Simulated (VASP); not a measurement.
Crystal: Mg2BeS3.

```
Mg Be S
1.0
     3.80000    0.00000    0.00000
    -1.90000    3.29090    0.00000
     0.00000    0.00000   17.60000
Mg Be S
4 2 6
Direct
  0.33333 0.66667 0.58000
  0.00000 0.00000 0.24500
  0.66667 0.33333 0.08000
  0.00000 0.00000 0.74500
  0.66667 0.33333 0.44900
  0.33333 0.66667 0.94900
  0.66667 0.33333 0.32700
  0.00000 0.00000 0.50000
  0.33323 0.66657 0.16300
  0.33333 0.66667 0.82700
  0.00000 0.00000 0.00000
  0.66667 0.33323 0.66300
```

```yaml
Program: VASP 6.6.1
Task: relaxation of cell and atoms
Functional: PBE
Potentials_or_basis: VASP PAW PBE potentials, release 64 (Mg, Be, S)
Cutoff: 600 eV
k_mesh: 4 × 4 × 1
Occupations: gaussian, width 0.15 eV
Spin: no spin polarisation
```

At the start: pressure -4.6 GPa; volume 18.34 Å³/atom.

Question: Where does the relaxation end?

Answer: Over 11 steps the energy falls by 132.9 meV/atom and the volume is 17.38 Å³/atom (-5.2 %); space group P6_3mc (No. 186, to 0.1 Å) before and after.

The path:
| step | energy change (eV) | largest force (eV/Å) | pressure (GPa) | volume (Å³) |
| --- | --- | --- | --- | --- |
| 1 | 0.0000 | 2.1659 | -4.61 | 220.10 |
| 2 | -0.9729 | 1.1477 | 1.24 | 203.71 |
| 3 | -0.9833 | 1.0819 | 2.15 | 201.90 |
| 4 | -1.3895 | 0.6676 | 1.60 | 203.28 |
| 5 | -1.5350 | 0.4391 | 1.64 | 204.52 |
| 6 | -1.5359 | 0.4219 | 1.67 | 204.63 |
| 7 | -1.5805 | 0.1754 | -0.94 | 211.34 |
| 8 | -1.5830 | 0.2197 | -0.48 | 210.06 |
| 9 | -1.5928 | 0.0909 | -0.12 | 209.16 |
| 10 | -1.5934 | 0.1193 | -0.01 | 208.88 |
| 11 | -1.5951 | 0.0617 | 0.08 | 208.56 |

Final structure:
```cif
data_structure
_symmetry_space_group_name_H-M 'P 1'
_symmetry_Int_Tables_number 1
_cell_length_a 3.6699
_cell_length_b 3.6699
_cell_length_c 17.8810
_cell_angle_alpha 90.000
_cell_angle_beta 90.000
_cell_angle_gamma 120.000
_cell_volume 208.56
loop_
_atom_site_label
_atom_site_type_symbol
_atom_site_fract_x
_atom_site_fract_y
_atom_site_fract_z
_atom_site_occupancy
Mg1 Mg 0.33333 0.66663 0.58901 1
Mg2 Mg 0.99999 0.99999 0.26016 1
Mg3 Mg 0.66663 0.33330 0.08901 1
Mg4 Mg 0.00000 0.99999 0.76016 1
Be1 Be 0.66667 0.33333 0.43897 1
Be2 Be 0.33333 0.66666 0.93897 1
S1 S 0.66666 0.33332 0.32790 1
S2 S 0.00000 0.99999 0.48601 1
S3 S 0.33330 0.66663 0.16194 1
S4 S 0.33333 0.66665 0.82790 1
S5 S 0.99999 0.99999 0.98601 1
S6 S 0.66667 0.33330 0.66194 1
```

Caveat: the k points lie up to 0.49 Å⁻¹ apart in the final cell; the relaxation stopped at a loose force limit of 0.08 eV/Å, so its end isn't a converged minimum.

Run time: the PBE cell relaxation behind this (12 atoms in its input) took 12 min (wall time) on one MPI rank of virtual AMD Turin. The command was `mpirun -np 1 vasp_std > vasp.out`. The host was shared with other jobs, which can slow a run.
